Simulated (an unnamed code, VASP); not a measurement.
# Two plane-wave programs on P

Contents of INCAR:

```
SYSTEM = P
  PREC = Accurate
  ENCUT = 520
  EDIFF = 1E-6
  ISMEAR = 0
  SIGMA = 0.02
  LREAL = .False.
  LASPH = .True.
  NELM = 60
  ALGO = Normal
  ISIF = 2
  LWAVE = .False.
  LCHARG = .True.
  GGA = PE
  LELF = .True.
  LVHAR = .True.
  NBANDS = 18
```

Contents of KPOINTS:

```
Automatic mesh
0
Gamma
  8 1 6
  0 0 0
```

File POSCAR:

```
P
1.0
    3.2040259268      0.0000000000      0.0000000000
    0.0000000000     33.8170758158      0.0000000000
    0.0000000000      0.0000000000      4.7112538578
P
4
Direct
    0.0000000000      0.9689277472      0.5900402233
    0.0000000000      0.0310722528      0.4099597767
    0.5000000000      0.0310722528      0.0900402233
    0.5000000000      0.9689277472      0.9099597767
```

Input for the unnamed code:

```yaml
crystal:
  lattice:
    - [3.2040259268, 0.0, 0.0]
    - [0.0, 33.8170758158, 0.0]
    - [0.0, 0.0, 4.7112538578]
  atoms:
    - { symbol: P, position: [0.0, 0.9689277472, 0.5900402233] }
    - { symbol: P, position: [0.0, 0.0310722528, 0.4099597767] }
    - { symbol: P, position: [0.5, 0.0310722528, 0.0900402233] }
    - { symbol: P, position: [0.5, 0.9689277472, 0.9099597767] }
basis:
  ecutwfc: 420
kpoints:
  mp_grid: { grid: [8, 1, 6] }
  band_path: { path: [VBM, CBM], npoints: 2 }
hamiltonian:
  xc: pbe
scf:
  occupations: { method: gaussian, width: 0.02 }
output:
  forces: true
  stress: true
  eigenvalues: true
checkpoint:
  read: start.run
  write: ck
  compress: false
  write_wavefunctions: false
  write_every: 100000
```

Alike in both runs: task single point; functional PBE; k mesh 8 × 1 × 6; occupations gaussian, width 0.02 eV; no spin polarisation.

|  | VASP | unnamed code |
| --- | --- | --- |
| version | VASP 6.6.1 | unnamed code |
| potentials or method | VASP PAW PBE potentials, release 64 (P) | scalar-relativistic, plane waves, PAW |
| plane-wave cutoff (eV) | 520 | 420 |
| valence electrons in the cell | 20 | 20 |

The unnamed code gave:

| Property | Result |
| --- | --- |
| gap on the k mesh at the Fermi level (eV) | 0.84 |
| least direct gap on the mesh (eV) | 0.84 |
| rms of the force components (eV/Å) | 0.005 |

**Question.** What did VASP give for the same quantities?

**Answer.** gap on the k mesh at the Fermi level (eV): 0.86; least direct gap on the mesh (eV): 0.86; rms of the force components (eV/Å): 0.030.

Atom by atom the forces differ by 0.030 eV/Å (rms over components).

How long it took:

- unnamed code: 22 s of wall time on 1 thread of an Arm Neoverse V1, started by `dft run input.yaml --threads 1 --pin off --max-ram 2560MiB --backend cpu --events-out ev --progress --plain --runs-dir out`.

Each time is that of a single run on a shared host, so it is rough. A time includes anything else that the run computed. The unnamed code was a development build. These times show the scale of the cost.
